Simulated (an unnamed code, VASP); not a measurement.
## Two plane-wave programs on Al2B3N5

File INCAR:

```
SYSTEM = Al2B3N5
ALGO = Normal
EDIFF = 1E-6
ENCUT = 520
GGA = PE
ISIF = 2
ISMEAR = 0
LASPH = .TRUE.
LCHARG = .FALSE.
LREAL = .FALSE.
LWAVE = .FALSE.
NBANDS = 31
NELM = 80
PREC = Accurate
SIGMA = 0.1
```

KPOINTS

```
k-points
0
G
  4 4 6
  0 0 0
```

POSCAR

```
Al2B3N5
1.0
    2.2750511300     -6.5675069000      0.0000000000
    2.2750511300      6.5675069000      0.0000000000
   -1.5167007500      0.0000000000      3.5411052500
Al B N
2 3 5
Direct
    0.5996712200      0.1996712200      0.9990136600
    0.1996712200      0.5996712200      0.9990136600
    0.7996712200      0.9996712200      0.9990136600
    0.3996712200      0.3996712200      0.9990136600
    0.9996712200      0.7996712200      0.9990136600
    0.1327617900      0.3327617900      0.9982853800
    0.7327617900      0.7327617900      0.9982853800
    0.3327617900      0.1327617900      0.9982853800
    0.9327617900      0.5327617900      0.9982853800
    0.5327617900      0.9327617900      0.9982853800
```

Input for the unnamed code:

```yaml
crystal:
  lattice:
    - [2.27505113, -6.5675069, 0.0]
    - [2.27505113, 6.5675069, 0.0]
    - [-1.51670075, 0.0, 3.54110525]
  atoms:
    - { symbol: Al, position: [0.59967122, 0.19967122, 0.99901366] }
    - { symbol: Al, position: [0.19967122, 0.59967122, 0.99901366] }
    - { symbol: B, position: [0.79967122, 0.99967122, 0.99901366] }
    - { symbol: B, position: [0.39967122, 0.39967122, 0.99901366] }
    - { symbol: B, position: [0.99967122, 0.79967122, 0.99901366] }
    - { symbol: "N", position: [0.13276179, 0.33276179, 0.99828538] }
    - { symbol: "N", position: [0.73276179, 0.73276179, 0.99828538] }
    - { symbol: "N", position: [0.33276179, 0.13276179, 0.99828538] }
    - { symbol: "N", position: [0.93276179, 0.53276179, 0.99828538] }
    - { symbol: "N", position: [0.53276179, 0.93276179, 0.99828538] }
basis:
  ecutwfc: 420
kpoints:
  mp_grid: { grid: [4, 4, 6] }
hamiltonian:
  xc: pbe
scf:
  occupations: { method: gaussian, width: 0.1 }
  lower_state_search: "off"
output:
  forces: true
  stress: true
  eigenvalues: true
```

Alike in both runs: task single point; functional PBE; k mesh 4 × 4 × 6; occupations gaussian, width 0.1 eV; no spin polarisation.

```csv
,VASP,unnamed code
version,VASP 6.6.1,unnamed code
potentials or method,"VASP PAW PBE potentials, release 64 (Al, B, N)","scalar-relativistic, plane waves, PAW"
plane-wave cutoff (eV),520,420
valence electrons in the cell,40,40
```

|  | VASP | unnamed code | unnamed code less VASP |
| --- | --- | --- | --- |
| gap on the k mesh at the Fermi level (eV) | 3.53 | 3.55 | +0.015 |
| least direct gap on the mesh (eV) | 3.85 | 3.87 | +0.016 |
| rms of the force components (eV/Å) | 5.263 | 5.188 | -0.0748 |

Atom by atom the forces differ by 0.075 eV/Å (rms over components). With one functional, cell and mesh, what is left measures potentials, basis and numerics.

Run times:

|  | unnamed code | VASP |
| --- | --- | --- |
| wall time | 4.6 s | not given |
| run on | 1 thread | 1 core |
| processor | AMD EPYC 9R45 (Zen 5) | AMD EPYC 9R45 (Zen 5) |
| launch command | `dft run input.yaml --threads 1 --pin off --max-ram 2560MiB --backend cpu --events-out ev --progress --plain --runs-dir out` | `mpirun -np 1 vasp_std > vasp.out` |

Each time is that of a single run on a host shared with other jobs, which can slow it. A time includes anything else that the run computed. The unnamed code was a development build.
